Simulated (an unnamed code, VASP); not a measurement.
## One calculation of LuH3, two programs

```
Lu H
1.0
    -1.67408    1.67408    2.78220
     1.67408   -1.67408    2.78220
     1.67408    1.67408   -2.78220
Lu H
1 3
Direct
  0.00000 0.00000 0.00000
  0.75000 0.25000 0.50000
  0.25899 0.75899 0.50000
  0.50000 0.50000 0.00000
```

Alike in both runs: task single point; functional PBEsol; dispersion D3(BJ); k mesh 11 × 11 × 11; occupations fermi-dirac, width 0.15 eV; no spin polarisation.

```csv
,VASP,unnamed code
version,VASP 6.6.1,unnamed code
potentials or method,"VASP PAW PBE potentials, release 64 (Lu, H), cutoff 520 eV","plane waves, PAW"
valence electrons in the cell,28,28
```

|  | VASP | unnamed code | unnamed code less VASP |
| --- | --- | --- | --- |
| rms of the force components (eV/Å) | 0.060 | 0.059 | -0.0009 |

VASP's potentials were made for PBE, not for PBEsol. Atom by atom the forces differ by 0.001 eV/Å (rms over components).

Neither program's run includes spin-orbit coupling.
